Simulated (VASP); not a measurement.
Be:

```xyz
2
Lattice="0.0000 2.1900 2.1900 2.1900 0.0000 2.1900 2.1900 2.1900 0.0000" Properties=species:S:1:pos:R:3 pbc="T T T"
Be    0.0000    0.0000    0.0000
Be    1.0950    1.0950    1.0950
```

This isn't the form of Be at room conditions, which is hcp.

```yaml
Program: VASP 6.6.1
Task: relaxation of cell and atoms
Functional: PBE
Potentials_or_basis: VASP PAW PBE potentials, release 64 (Be)
Cutoff: 600 eV
k_mesh: 16 × 16 × 16
Occupations: fermi-dirac, width 0.05 eV
Spin: no spin polarisation
```

At the start: pressure 26.0 GPa; volume 10.50 Å³/atom.

**Question.** How do energy, volume and symmetry change on relaxing?

**Answer.** Over 4 steps the energy falls by 265.6 meV/atom and the volume is 14.66 Å³/atom (+39.6 %); space group Fd-3m (No. 227, to 0.1 Å) before and after.

Step by step:
```csv
step,energy change (eV),largest force (eV/Å),pressure (GPa),volume (Å³)
1,0.0000,0.0000,26.00,21.01
2,-0.4902,0.0000,5.13,26.63
3,-0.5289,0.0000,1.08,28.70
4,-0.5311,0.0000,0.09,29.33
```

Final structure:
```xyz
2
Lattice="0.0000 2.4476 2.4476 2.4476 0.0000 2.4476 2.4476 2.4476 0.0000" Properties=species:S:1:pos:R:3 pbc="T T T"
Be    2.4476    4.8953    2.4476
Be    1.2238    1.2238    1.2238
```

Caveat: the volume moved by over 15 % at a fixed basis, so the end points are rough.

Cost: the PBE cell relaxation behind this (2 atoms in its input) took 54 s on one MPI rank of Intel Xeon 8481C. Launch command: `mpirun -np 1 vasp_std > vasp.out`. The host was shared, so the time is rough.
